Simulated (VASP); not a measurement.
Set up this calculation in VASP 6.6.1, as the native input.

| Quantity | Value |
| --- | --- |
| Task | single point |
| Functional | PBE |
| Potentials or basis | VASP PAW PBE potentials, release 64 (Si, C) |
| Cutoff | 600 eV |
| k mesh | 8 × 8 × 6 |
| Occupations | gaussian, width 0.05 eV |
| Spin | no spin polarisation |
| Dipole correction | no |
| Further INCAR settings | ALGO = Normal; EDIFF = 1e-06; NBANDS = 16 |

The structure of SiC lies in POSCAR:

```
SiC
1.0
    3.0759991406      0.0000000000      0.0000000000
   -1.5379995703      2.6638933979      0.0000000000
    0.0000000000      0.0000000000      5.0480015332
Si C
2 2
Direct
    0.3333333333      0.6666666667      0.0000000000
    0.6666666667      0.3333333333      0.5000000000
    0.3333333333      0.6666666667      0.3850000000
    0.6666666667      0.3333333333      0.8850000000
```

One way to write it, as run:

INCAR

```
PREC = Accurate
ENCUT = 600
EDIFF = 1E-6
ISMEAR = 0
SIGMA = 0.05
LREAL = F
LASPH = T
NELM = 120
ALGO = Normal
ISIF = 2
LWAVE = F
LCHARG = F
GGA = PE
NBANDS = 16
GGA_COMPAT = F
```

KPOINTS

```
regular mesh
0
Gamma
  8 8 6
```

Potentials or basis: VASP PAW PBE potentials, release 64 (Si, C).

Run with:

```sh
$ cat potpaw_PBE.64/Si/POTCAR potpaw_PBE.64/C/POTCAR > POTCAR
$ mpirun -np 1 vasp_std > vasp.out
```

Results of the run:

```yaml
Pressure: 3.5 GPa
Largest_force: 0.752 eV/Å
Band_gap_on_the_k_mesh: 2.58 eV (least direct gap 4.08 eV)
```

Caveat: the cell stands under pressure.

It took 25 s on 1 thread of Intel(R) Xeon(R) Platinum 8259CL CPU @ 2.50GHz (Skylake/Cascade Lake), with other jobs on the host, peak memory 0.18 GiB.
